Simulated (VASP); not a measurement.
Runs of VASP 6.6.1 on C. The structure is that of space group R-3m (No. 166), or close to it. The cells are those of the table. 

```csv
cell,gap on the mesh (eV),pressure (GPa),largest force (eV/Å)
"a = 2.247 Å, 2 atoms",none,(a),56.01
"a = 2.313 Å, angles 75.3°, 2 atoms",none,68.0,10.20
"a = 2.897 Å, angles 45.7°, 2 atoms",none,40.1,3.26
"a = 3.467 Å, angles 33.6°, 2 atoms",none,133.6,0.79
```

Alike in all rows: task single point; level LDA; potentials or basis VASP PAW LDA potentials, release 64 (C); no spin polarisation; k mesh 12 × 12 × 12; cutoff (eV) 600; smearing gaussian 0.05 eV.

Q: Fill in the values left out.

A: (a) 320.2.

Caveats: the cell stands under pressure; forces of over 1 eV/Å act on the atoms, so gaps and moduli don't describe the material at rest (at least some runs); atoms lie so close that the PAW spheres overlap strongly, which falsifies energies and pressures (at least some runs).

A gap of «none» marks levels without a gap at the run's occupations.

Cost: 4 timed runs behind this (LDA single point; inputs of 2 atoms) needed 7.4 to 73 s of wall time each, on one MPI rank of Intel Xeon 8481C. Launch command: `mpirun -np 1 vasp_std > vasp.out`. The hosts were shared with other jobs, which can slow a run.
